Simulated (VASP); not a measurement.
The system is SrO.

```
Sr O
1.0
     3.62930    0.00000    0.00000
     1.81465    3.14306    0.00000
     1.81465    1.04769    2.96331
Sr O
1 1
Cartesian
  3.6293 2.0954 1.4817
  0.0000 0.0000 0.0000
```

- Program: VASP 6.6.1
- Task: relaxation of volume and atoms at fixed shape
- Functional: PBE
- Potentials or basis: VASP PAW PBE potentials, release 64 (Sr_sv, O)
- Cutoff: 600 eV
- k mesh: 8 × 8 × 8
- Occupations: gaussian, width 0.01 eV
- Spin: no spin polarisation

At the start: pressure 3.8 GPa; volume 16.90 Å³/atom.

Q: Where does the relaxation end?

A: Over 3 steps the energy falls by 8.2 meV/atom and the volume is 17.62 Å³/atom (+4.2 %); space group Fm-3m (No. 225, to 0.1 Å) before and after.

Step by step:
```
step  energy change (eV)  largest force (eV/Å)  pressure (GPa)  volume (Å³)
   1              0.0000                0.0000            3.83        33.80
   2             -0.0140                0.0000           -1.33        35.82
   3             -0.0165                0.0000            0.01        35.23
```

Final structure:
```
Sr O
1.0
     3.67974    0.00000    0.00000
     1.83987    3.18675    0.00000
     1.83987    1.06225    3.00450
Sr O
1 1
Direct
  0.50000 0.50000 0.50000
  0.00000 0.00000 0.00000
```

The PBE cell relaxation behind this (2 atoms in its input) took 24 s of wall time on one MPI rank of Intel Xeon 6975P-C (Granite Rapids). Launch command: `mpirun -np 1 vasp_std > vasp.out`. The host was shared with other jobs.
